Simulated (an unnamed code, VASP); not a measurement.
**One calculation of TiB2, two programs**

File INCAR:

```
SYSTEM = TiB2
PREC = Accurate
ENCUT = 520
EDIFF = 1E-6
ISMEAR = 0
SIGMA = 0.15
LREAL = .False.
LASPH = .True.
NELM = 60
ALGO = Fast
ISIF = 2
LWAVE = .False.
LCHARG = .False.
GGA = PE
NBANDS = 37
```

The input KPOINTS:

```
regular mesh
0
Gamma
  15 15 4
  0 0 0
```

The input POSCAR:

```
TiB2
1.0
   -1.5160209380     -2.6258252899      0.0000000000
    1.5160209380     -2.6258252899      0.0000000000
    0.0000000000      0.0000000000      9.4202647790
Ti B
3 6
Direct
    0.0000000000      0.0000000000      0.9409765455
    0.0000000000      0.0000000000      0.2566175241
    0.0000000000      0.0000000000      0.5987970348
    0.6666666667      0.6666666667      0.0855277687
    0.6666666667      0.6666666667      0.4277072794
    0.6666666667      0.6666666667      0.7698867902
    0.3333333333      0.3333333333      0.0855277687
    0.3333333333      0.3333333333      0.4277072794
    0.3333333333      0.3333333333      0.7698867902
```

Input for the unnamed code:

```yaml
crystal:
  lattice:
    - [-1.516020938, -2.6258252899, 0.0]
    - [1.516020938, -2.6258252899, 0.0]
    - [0.0, 0.0, 9.420264779]
  atoms:
    - { symbol: Ti, position: [0.0, 0.0, 0.9409765455] }
    - { symbol: Ti, position: [0.0, 0.0, 0.2566175241] }
    - { symbol: Ti, position: [0.0, 0.0, 0.5987970348] }
    - { symbol: B, position: [0.6666666667, 0.6666666667, 0.0855277687] }
    - { symbol: B, position: [0.6666666667, 0.6666666667, 0.4277072794] }
    - { symbol: B, position: [0.6666666667, 0.6666666667, 0.7698867902] }
    - { symbol: B, position: [0.3333333333, 0.3333333333, 0.0855277687] }
    - { symbol: B, position: [0.3333333333, 0.3333333333, 0.4277072794] }
    - { symbol: B, position: [0.3333333333, 0.3333333333, 0.7698867902] }
basis:
  ecutwfc: 520.0
kpoints:
  mp_grid: { grid: [15, 15, 4] }
hamiltonian:
  xc: pbe
scf:
  occupations: { method: gaussian, width: 0.15 }
output:
  forces: true
  stress: true
  eigenvalues: true
```

Alike in both runs: task single point; functional PBE; k mesh 15 × 15 × 4; occupations gaussian, width 0.15 eV; no spin polarisation.

|  | VASP | unnamed code |
| --- | --- | --- |
| version | VASP 6.6.1 | unnamed code |
| potentials or method | VASP PAW PBE potentials, release 64 (Ti_sv, B) | scalar-relativistic, plane waves, PAW |
| plane-wave cutoff (eV) | 520 | 520 |
| valence electrons in the cell | 54 | 54 |

```csv
,VASP,unnamed code,unnamed code less VASP
gap on the k mesh at the Fermi level (eV),none,none,-
pressure (GPa),7.9,7.7,-0.16
"traceless stress, the component that is largest in VASP (GPa)",6.55,6.57,+0.021
rms of the force components (eV/Å),0.761,0.759,-0.0015
```

Atom by atom the forces differ by 0.002 eV/Å (rms over components). A gap of «none» marks a metal or a gap that the smearing closes.

Cost of the runs:

|  | unnamed code | VASP |
| --- | --- | --- |
| wall time | 11 s | not given |
| run on | 2 threads | 1 core |
| processor | Arm Neoverse V1 | virtual AMD Turin |
| launch command | `dft run input.yaml --threads 2 --pin off --max-ram 4096MiB --backend cpu --events-out ev --progress --plain --runs-dir out` | `mpirun -np 1 vasp_std > vasp.out` |

Each run was timed once on a shared host, so it is rough. A run may also have computed things that aren't shown. The unnamed code was a development build. These times show the scale of the cost.
